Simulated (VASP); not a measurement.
Write the native input for VASP 6.6.1 that does the following.

```
Task                   : single point
Functional             : PBE
Potentials or basis    : VASP PAW PBE potentials, release 64 (W_sv, Br, Cl)
Cutoff                 : 500 eV
k mesh                 : 3 × 3 × 1
Occupations            : gaussian, width 0.15 eV
Spin                   : no spin polarisation
Dipole correction      : no
Further INCAR settings : ALGO = Normal; EDIFF = 1e-06; NBANDS = 37
```

The structure of WBr4Cl2 lies in POSCAR:

```
WBr4Cl2
1.0
    4.3101152910      0.0000000000      0.0000000000
    0.0000000000      4.3101152910      0.0000000000
    0.0000000000      0.0000000000     10.6411384438
W Br Cl
1 4 2
Direct
    0.5000000000      0.5000000000      0.5000000000
    0.5000000000      0.0000000000      0.3637451982
    0.0000000000      0.5000000000      0.6362548018
    0.5000000000      0.5000000000      0.0000000000
    0.0000000000      0.0000000000      0.0000000000
    0.5000000000      0.0000000000      0.6424743538
    0.0000000000      0.5000000000      0.3575256462
```

The cell was generated, and may not be a known phase.

The input as run:

INCAR

```
ALGO = Normal ; EDIFF = 1E-6
ENCUT = 500 ; GGA = PE
GGA_COMPAT = False ; ISIF = 2
ISMEAR = 0 ; LASPH = True
LCHARG = False ; LREAL = False
LWAVE = False ; NBANDS = 37
NELM = 120 ; PREC = Accurate
SIGMA = 0.15
```

KPOINTS

```
k-points
0
Gamma
  3 3 1
```

Potentials or basis: VASP PAW PBE potentials, release 64 (W_sv, Br, Cl).

The run is started by

```bash
$ cat potpaw_PBE.64/W_sv/POTCAR potpaw_PBE.64/Br/POTCAR potpaw_PBE.64/Cl/POTCAR > POTCAR
$ mpirun -np 1 vasp_std > vasp.out
```

It gave:

```yaml
Pressure: 0.2 GPa
Largest_force: 0.075 eV/Å
Band_gap_on_the_k_mesh: zero (bands 28 and 29 overlap by 0.24 eV)
```

Caveat: the k points lie up to 0.59 Å⁻¹ apart; spin-orbit coupling is left out, which moves the levels of the heavy elements; this functional lacks dispersion, which binds layers or chains, so the pressure and a relaxed spacing across them are unreliable.

Run time: 33 s on 1 thread of Intel(R) Xeon(R) Processor (Emerald Rapids), on a shared host, peak memory 0.27 GiB.
